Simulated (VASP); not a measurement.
# MgZn3S4 (P-43m) in VASP: single point with LDA

Aim: the single point of MgZn3S4 with LDA.

Program: VASP 6.6.1. These are calculated values, not measurements. Logs are shortened: lines on timing, memory, paths and dates and some standing lists are left out, and cuts for length are marked.

## Step 1: The cell of the first run

Symmetry: P-43m, No. 215, cubic system. Conventional cell: a = 5.370 Å, b = 5.370 Å, c = 5.370 Å, α = 90.00°, β = 90.00°, γ = 90.00°. Within 3.2 Å of Mg (site symmetry -43m) lie 4 S at 2.39 Å. Zn (site symmetry -42m) has 4 S at 2.30 Å within 3.0 Å. Within 3.0 Å of S (site symmetry 3m) lie 3 Zn at 2.30 Å and 1 Mg at 2.39 Å.

## Step 2: Single point, LDA

File INCAR:

```
ALGO     = Normal         # electronic algorithm
EDIFF    = 1E-6           # SCF threshold, eV
ENCUT    = 600            # plane-wave cutoff, eV
GGA      = CA             # functional
GGA_COMPAT= F            
ISIF     = 2              # what is computed and relaxed
ISMEAR   = 0              # smearing method
LASPH    = T              # aspherical terms in the spheres
LCHARG   = F              # write CHGCAR
LREAL    = F              # projectors in reciprocal space
LWAVE    = F              # write WAVECAR
NBANDS   = 41             # bands
NELM     = 120            # most SCF steps
PREC     = Accurate       # precision mode
SIGMA    = 0.01           # smearing width, eV
```

File KPOINTS:

```
k-points
0
Gamma
  4 4 4
```

File POSCAR:

```
MgZn3S4
1.0
    5.3702998154      0.0000000000      0.0000000000
    0.0000000000      5.3702998154      0.0000000000
    0.0000000000      0.0000000000      5.3702998154
Mg Zn S
1 3 4
Direct
    0.5000000000      0.5000000000      0.5000000000
    0.0000000000      0.0000000000      0.5000000000
    0.0000000000      0.5000000000      0.0000000000
    0.5000000000      0.0000000000      0.0000000000
    0.7573215249      0.7573215249      0.2426784751
    0.7573215249      0.2426784751      0.7573215249
    0.2426784751      0.7573215249      0.7573215249
    0.2426784751      0.2426784751      0.2426784751
```

Potentials or basis: VASP PAW LDA potentials, release 64 (Mg, Zn, S).

Command:

```bash
$ cat potpaw_LDA.64/Mg/POTCAR potpaw_LDA.64/Zn/POTCAR potpaw_LDA.64/S/POTCAR > POTCAR
$ mpirun -np 1 vasp_std > vasp.out
```

OUTCAR:

```text
EDIFF = 1E-6
   ENCUT = 600
   GGA = CA
   ISIF = 2
   ISMEAR = 0
   LASPH = T
   LREAL = F
   NELM = 120
   PREC = Accurate

 ion  position               nearest neighbor table
   1  0.500  0.500  0.500-   5 2.39   6 2.39   7 2.39   8 2.39
   2  0.000  0.000  0.500-   5 2.30   6 2.30   7 2.30   8 2.30
   3  0.000  0.500  0.000-   5 2.30   6 2.30   7 2.30   8 2.30
   4  0.500  0.000  0.000-   5 2.30   6 2.30   7 2.30   8 2.30
   5  0.757  0.757  0.243-   2 2.30   3 2.30   4 2.30   1 2.39
   6  0.757  0.243  0.757-   2 2.30   3 2.30   4 2.30   1 2.39
   7  0.243  0.757  0.757-   2 2.30   3 2.30   4 2.30   1 2.39
   8  0.243  0.243  0.243-   2 2.30   3 2.30   4 2.30   1 2.39

  LATTYP: Found a simple cubic cell.
 ALAT       =     5.3702998154

  Lattice vectors:

 A1 = (   5.3702998154,   0.0000000000,   0.0000000000)
 A2 = (   0.0000000000,   5.3702998154,   0.0000000000)
 A3 = (   0.0000000000,   0.0000000000,   5.3702998154)

Analysis of symmetry for initial positions (statically):
=====================================================================
 Subroutine PRICEL returns:
 Original cell was already a primitive cell.

 Routine SETGRP: Setting up the symmetry group for a
 simple cubic supercell.

 Subroutine GETGRP returns: Found 24 space group operations
 (whereof 24 operations were pure point group operations)
 out of a pool of 48 trial point group operations.

The static configuration has the point symmetry T_d .

Analysis of symmetry for dynamics (positions and initial velocities):
=====================================================================
 Subroutine PRICEL returns:
 Original cell was already a primitive cell.

 Routine SETGRP: Setting up the symmetry group for a
 simple cubic supercell.

 Subroutine GETGRP returns: Found 24 space group operations
 (whereof 24 operations were pure point group operations)
 out of a pool of 48 trial point group operations.

The dynamic configuration has the point symmetry T_d .

 Subroutine INISYM returns: Found 24 space group operations
 (whereof 24 operations are pure point group operations),
 and found     1 'primitive' translations

----------------------------------------------------------------------------------------

                                     Primitive cell

  volume of cell :     154.8801

  direct lattice vectors                    reciprocal lattice vectors
     5.370299815  0.000000000  0.000000000     0.186209343  0.000000000  0.000000000
     0.000000000  5.370299815  0.000000000     0.000000000  0.186209343  0.000000000
     0.000000000  0.000000000  5.370299815     0.000000000  0.000000000  0.186209343

  length of vectors
     5.370299815  5.370299815  5.370299815     0.186209343  0.186209343  0.186209343

  position of ions in fractional coordinates (direct lattice)
     0.500000000  0.500000000  0.500000000
     0.000000000  0.000000000  0.500000000
     0.000000000  0.500000000  0.000000000
     0.500000000  0.000000000  0.000000000
     0.757321525  0.757321525  0.242678475
     0.757321525  0.242678475  0.757321525
     0.242678475  0.757321525  0.757321525
     0.242678475  0.242678475  0.242678475

  ion indices of the primitive-cell ions
   primitive index   ion index
                 1           1
                 2           2
                 3           3
                 4           4
                 5           5
                 6           6
                 7           7
                 8           8

----------------------------------------------------------------------------------------

 KPOINTS: k-points

Automatic generation of k-mesh.
 Grid dimensions read from file:
 generate k-points for:    4    4    4

 Generating k-lattice:

  Cartesian coordinates                     Fractional coordinates (reciprocal lattice)
     0.046552336  0.000000000  0.000000000     0.250000000  0.000000000  0.000000000
     0.000000000  0.046552336  0.000000000     0.000000000  0.250000000  0.000000000
     0.000000000  0.000000000  0.046552336     0.000000000  0.000000000  0.250000000

  Length of vectors
     0.046552336  0.046552336  0.046552336

  Shift w.r.t. Gamma in fractional coordinates (k-lattice)
     0.000000000  0.000000000  0.000000000

 Subroutine IBZKPT returns following result:
 ===========================================

 Found     10 irreducible k-points:

 Following reciprocal coordinates:
            Coordinates               Weight
  0.000000  0.000000  0.000000      1.000000
  0.250000  0.000000  0.000000      6.000000
  0.500000  0.000000  0.000000      3.000000
  0.250000  0.250000  0.000000     12.000000
  0.500000  0.250000  0.000000     12.000000
  0.500000  0.500000  0.000000      3.000000
  0.250000  0.250000  0.250000      8.000000
  0.500000  0.250000  0.250000     12.000000
  0.500000  0.500000  0.250000      6.000000
  0.500000  0.500000  0.500000      1.000000
   k-points           NKPTS =     10   k-points in BZ     NKDIM =     10   number of bands    NBANDS=     41
   number of dos      NEDOS =    301   number of ions     NIONS =      8
   total plane-waves  NPLWV = 110592
   dimension x,y,z NGX =    48 NGY =   48 NGZ =   48
   dimension x,y,z NGXF=    96 NGYF=   96 NGZF=   96
   ions per type =               1   3   4
   NGX,Y,Z   is equivalent  to a cutoff of  14.86, 14.86, 14.86 a.u.
   NGXF,Y,Z  is equivalent  to a cutoff of  29.72, 29.72, 29.72 a.u.
 SYSTEM =  unknown system
   PREC   = accura    normal or accurate (medium, high low for compatibility)
   ISTART =      0    job   : 0-new  1-cont  2-samecut
   ICHARG =      2    charge: 1-file 2-atom 10-const
   ISPIN  =      1    spin polarized calculation?
   LNONCOLLINEAR =      F non collinear calculations
   LSORBIT =      F    spin-orbit coupling
   LASPH  =      T    aspherical Exc in radial PAW
   ENCUT  =  600.0 eV  44.10 Ry    6.64 a.u.  10.73 10.73 10.73*2*pi/ulx,y,z
   NELM   =    120;   NELMIN=  2; NELMDL= -5     # of ELM steps
   EDIFF  = 0.1E-05   stopping-criterion for ELM
   LREAL  =      F    real-space projection
   EDIFFG = 0.1E-04   stopping-criterion for IOM
   NSW    =      0    number of steps for IOM
   IBRION =     -1    ionic relax: 0-MD 1-quasi-New 2-CG
   NFREE  =      0    steps in history (QN), initial steepest desc. (CG)
   ISIF   =      2    stress and relaxation
   ISYM   =      2    0-nonsym 1-usesym 2-fastsym
   POTIM  = 0.5000    time-step for ionic-motion
   TEBEG  =    0.0;   TEEND  =   0.0 temperature during run
   PSTRESS=    0.0 pullay stress
   NELECT =      62.0000    total number of electrons
   NUPDOWN=      -1.0000    fix difference up-down
   EMIN   =  10.00;   EMAX   =-10.00  energy-range for DOS
   EFERMI =   0.00;   METHOD = LEGACY
   ISMEAR =     0;   SIGMA  =   0.01  broadening in eV -4-tet -1-fermi 0-gaus
   EFERMI_NEDOS =   21; number of points for ismear=-14 and -15
   IALGO  =     38    algorithm
   IMIX   =      4    mixing-type and parameters
     AMIX     =   0.40;   BMIX     =  1.00
     AMIX_MAG =   1.60;   BMIX_MAG =  1.00
  volume/ion in A,a.u.               =      19.36       130.65
  Fermi-wavevector in a.u.,A,eV,Ry     =   1.206536  2.280022 19.806389  1.455729
  Thomas-Fermi vector in A             =   2.342200
   LORBIT       =      0    0 simple, 1 ext, 2 COOP (PROOUT), +10 PAW based schemes
   GGA     = CA    functional components
   LHFCALC =     F    Hartree Fock is set to
   AEXX    =    0.0000 exact exchange contribution
   IVDW    =     0    specifies the selected vdW correction
   LEPSILON=     F    determine dielectric tensor
   LRPA    =     F    only Hartree local field effects (RPA)
 non-spin polarized calculation
 Gauss-broadening in eV      SIGMA  =   0.01
  energy-cutoff  :      600.00
  volume of cell :      154.88
 maximum number of plane-waves:      5232
 NGX is ok and might be reduce to    48

 number of electron      62.0000014 magnetization

 Free energy of the ion-electron system (eV)
  ---------------------------------------------------
  ext. energy  EPLUGINS =         0.00000000
  ---------------------------------------------------
  free energy    TOTEN  =       -34.02949458 eV

  energy without entropy =      -34.02949458  energy(sigma->0) =      -34.02949458

 E-fermi :   2.2218     XC(G=0):  -9.9321

 val. band max:        2.1589283300   @ k =   0.0000   0.0000   0.0000
 cond. band min:       4.5179370863   @ k =   0.0000   0.0000   0.0000
 fundamental gap:      2.3590087563
 Fermi energy:         2.2217890833

 k-point     1 :       0.0000    0.0000    0.0000
  band No.  band energies     occupation
      1     -10.8346      2.00000
      2      -9.5032      2.00000
      3      -9.5032      2.00000
      4      -9.5032      2.00000
      5      -4.2467      2.00000
      6      -4.2251      2.00000
[... 33 lines left out ...]
     40       8.8298      0.00000
     41       8.8298      0.00000

 k-point     2 :       0.2500    0.0000    0.0000
  band No.  band energies     occupation
      1     -10.6729      2.00000
      2      -9.7308      2.00000
      3      -9.4994      2.00000
      4      -9.4994      2.00000
      5      -4.2596      2.00000
      6      -4.2222      2.00000
[... 33 lines left out ...]
     40       9.4226      0.00000
     41       9.4226      0.00000

 k-point     3 :       0.5000    0.0000    0.0000
  band No.  band energies     occupation
      1     -10.3198      2.00000
      2     -10.1478      2.00000
      3      -9.4955      2.00000
      4      -9.4955      2.00000
      5      -4.2906      2.00000
      6      -4.2489      2.00000
[... 33 lines left out ...]
     40       9.9584      0.00000
     41      10.0361      0.00000

 k-point     4 :       0.2500    0.2500    0.0000
  band No.  band energies     occupation
      1     -10.5250      2.00000
      2      -9.7050      2.00000
      3      -9.6788      2.00000
      4      -9.5261      2.00000
      5      -4.2357      2.00000
      6      -4.2159      2.00000
[... 33 lines left out ...]
     40       9.2555      0.00000
     41       9.5001      0.00000

 k-point     5 :       0.5000    0.2500    0.0000
  band No.  band energies     occupation
      1     -10.2045      2.00000
      2     -10.0574      2.00000
      3      -9.6191      2.00000
      4      -9.5858      2.00000
      5      -4.2367      2.00000
      6      -4.2152      2.00000
[... 33 lines left out ...]
     40       9.1475      0.00000
     41       9.4014      0.00000

 k-point     6 :       0.5000    0.5000    0.0000
  band No.  band energies     occupation
      1      -9.9442      2.00000
      2      -9.8879      2.00000
      3      -9.8879      2.00000
      4      -9.7555      2.00000
      5      -4.2026      2.00000
      6      -4.2026      2.00000
[... 33 lines left out ...]
     40       9.2997      0.00000
     41       9.2997      0.00000

 k-point     7 :       0.2500    0.2500    0.2500
  band No.  band energies     occupation
      1     -10.3932      2.00000
      2      -9.6940      2.00000
      3      -9.6940      2.00000
      4      -9.6565      2.00000
      5      -4.2238      2.00000
      6      -4.2238      2.00000
[... 33 lines left out ...]
     40       9.3117      0.00000
     41       9.3117      0.00000

 k-point     8 :       0.5000    0.2500    0.2500
  band No.  band energies     occupation
      1     -10.1114      2.00000
      2      -9.9895      2.00000
      3      -9.6830      2.00000
      4      -9.6570      2.00000
      5      -4.2319      2.00000
      6      -4.1997      2.00000
[... 33 lines left out ...]
     40       9.5481      0.00000
     41       9.7638      0.00000

 k-point     9 :       0.5000    0.5000    0.2500
  band No.  band energies     occupation
      1      -9.9072      2.00000
      2      -9.8714      2.00000
      3      -9.8714      2.00000
      4      -9.7654      2.00000
      5      -4.2129      2.00000
      6      -4.2129      2.00000
[... 33 lines left out ...]
     40       9.2647      0.00000
     41       9.4061      0.00000

 k-point    10 :       0.5000    0.5000    0.5000
  band No.  band energies     occupation
      1      -9.8546      2.00000
      2      -9.8546      2.00000
      3      -9.8546      2.00000
      4      -9.7906      2.00000
      5      -4.2201      2.00000
      6      -4.2201      2.00000
[... 33 lines left out ...]
     40       8.9784      0.00000
     41       9.4116      0.00000

------------------------ aborting loop because EDIFF is reached ----------------------------------------

  FORCE on cell =-STRESS in cart. coord.  units (eV):
  Direction    XX          YY          ZZ          XY          YZ          ZX
  --------------------------------------------------------------------------------------
  -------------------------------------------------------------------------------------
  Total       -0.1077015     -0.1077015     -0.1077015      0.0000000      0.0000000      0.0000000
  in kB       -1.1141326     -1.1141326     -1.1141326      0.0000000      0.0000000      0.0000000
  external PRESSURE =      -1.1141326 kB  Pullay stress =       0.0000000 kB

 VOLUME and BASIS-vectors are now :
 -----------------------------------------------------------------------------
  energy-cutoff  :      600.00
  volume of cell :      154.88
      direct lattice vectors                 reciprocal lattice vectors
     5.370299815  0.000000000  0.000000000     0.186209343  0.000000000  0.000000000
     0.000000000  5.370299815  0.000000000     0.000000000  0.186209343  0.000000000
     0.000000000  0.000000000  5.370299815     0.000000000  0.000000000  0.186209343

 POSITION                                       TOTAL-FORCE (eV/Angst)
 -----------------------------------------------------------------------------------
      2.68515      2.68515      2.68515         0.000000     -0.000000     -0.000000
      0.00000      0.00000      2.68515         0.000000     -0.000000     -0.000000
      0.00000      2.68515      0.00000         0.000000     -0.000000     -0.000000
      2.68515      0.00000      0.00000         0.000000     -0.000000     -0.000000
      4.06704      4.06704      1.30326        -0.012500     -0.012500      0.012500
      4.06704      1.30326      4.06704        -0.012500      0.012500     -0.012500
      1.30326      4.06704      4.06704         0.012500     -0.012500     -0.012500
      1.30326      1.30326      1.30326         0.012500      0.012500      0.012500
 -----------------------------------------------------------------------------------
    total drift:                                0.000000      0.000000      0.000000

  FREE ENERGIE OF THE ION-ELECTRON SYSTEM (eV)
  ---------------------------------------------------
  free  energy   TOTEN  =       -34.0294945810 eV

  energy  without entropy=      -34.0294945810  energy(sigma->0) =      -34.02949458
```

Wall time 100 s (1 thread of Intel Xeon (Emerald Rapids), shared host); peak memory 0.29 GiB.

What came out:

```yaml
Free_energy: -34.0295 eV
Pressure: -0.1 GPa
Largest_force: 0.022 eV/Å
Band_gap_on_the_k_mesh: 2.36 eV
```

Forces in eV/Å, atoms in the order of the input:
```
Mg   0.000  0.000  0.000
Zn   0.000  0.000  0.000
Zn   0.000  0.000  0.000
Zn   0.000  0.000  0.000
S   -0.013 -0.013  0.013
S   -0.013  0.013 -0.013
S    0.013 -0.013 -0.013
S    0.013  0.013  0.013
```
